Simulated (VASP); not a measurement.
Wanted: the native input for a VASP 6.6.1 run.

| Quantity | Value |
| --- | --- |
| Task | single point |
| Functional | LDA |
| Potentials or basis | VASP PAW LDA potentials, release 64 (Ge_d) |
| Cutoff | 520 eV |
| k mesh | 14 × 14 × 14 |
| Occupations | gaussian, width 0.15 eV |
| Spin | no spin polarisation |
| Dipole correction | no |
| Further INCAR settings | ALGO = Normal; EDIFF = 1e-06; NBANDS = 21 |

The structure of Ge lies in POSCAR:

```
Ge
1.0
    0.0000000000      2.7123375155      3.0074623229
    2.7123375155      0.0000000000      3.0074623229
    2.7123375155      2.7123375155      0.0000000000
Ge
2
Direct
    0.5058348196      0.4941651804      0.4941651804
    0.7441651804      0.7558348196      0.7558348196
```

This cell differs from its parent crystal: atoms displaced along a vibrational mode, the cell strained.

One way to write it, as run:

INCAR

```
PREC     = Accurate       # precision mode
ENCUT    = 520            # plane-wave cutoff, eV
EDIFF    = 1E-6           # SCF threshold, eV
ISMEAR   = 0              # smearing method
SIGMA    = 0.15           # smearing width, eV
LREAL    = F              # projectors in reciprocal space
LASPH    = T              # aspherical terms in the spheres
NELM     = 60             # most SCF steps
ALGO     = Normal         # electronic algorithm
ISIF     = 2              # what is computed and relaxed
LWAVE    = F              # write WAVECAR
LCHARG   = F              # write CHGCAR
GGA      = CA             # functional
NBANDS   = 21             # bands
```

KPOINTS

```
Automatic mesh
0
Gamma
  14 14 14
```

Potentials or basis: VASP PAW LDA potentials, release 64 (Ge_d).

Command:

```sh
$ cat potpaw_LDA.64/Ge_d/POTCAR > POTCAR
$ mpirun -np 1 vasp_std > vasp.out
```

Results of the run:

```json
{
  "Pressure": "0.7 GPa",
  "Largest force": "0.685 eV/Å",
  "Band gap on the k mesh": "zero (bands 14 and 15 overlap by 0.48 eV)"
}
```

Caveat: the cell differs from its parent crystal (atoms displaced along a vibrational mode, the cell strained); the stress differs along the axes, from -5 to 4 GPa; semilocal functionals underestimate gaps, and a narrow one can read as zero.

It took 16 min on 1 thread of Intel Xeon 8259CL (shared host), peak memory 0.58 GiB.
